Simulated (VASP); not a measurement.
Here is a VASP 6.6.1 calculation.

Contents of INCAR:

```
ALGO = Normal
EDIFF = 1E-7
ENCUT = 520
GGA = PE
ISIF = 2
ISMEAR = 0
LASPH = T
LCHARG = F
LREAL = F
LWAVE = F
NBANDS = 16
NELM = 100
PREC = Accurate
SIGMA = 0.15
```

Contents of KPOINTS:

```
k-points
0
Gamma
  18 18 6
```

The input POSCAR:

```
C
1.0
    1.2332770792     -2.1360444277      0.0000000000
    1.2332770792      2.1360444277      0.0000000000
    0.0000000000      0.0000000000      8.7070252276
C
4
Direct
    0.0833330541      0.9166669459      0.7895382272
    0.5833330541      0.4166669459      0.2104617728
    0.9166669459      0.0833330541      0.2104617728
    0.4166669459      0.5833330541      0.7895382272
```

Potentials or basis: VASP PAW PBE potentials, release 64 (C).

The run is started by

```console
$ cat potpaw_PBE.64/C/POTCAR > POTCAR
$ mpirun -np 1 vasp_std > vasp.out
```

Estimate the pressure.

0.5 GPa.

Predict the largest force.

0.021 eV/Å.

Stress tensor (GPa, compression positive):
```
0.52 0.00 0.00
0.00 0.46 0.00
0.00 0.00 0.40
```

Caveat: the cell differs from its parent crystal (atoms displaced along a vibrational mode); this functional lacks dispersion, which binds layers or chains, so the pressure and a relaxed spacing across them are unreliable.

Timing: the PBE single point behind this (4 atoms in its input) needed 2.5 min of wall time on one MPI rank of AMD EPYC 9R45 (Zen 5). The host was shared with other jobs.
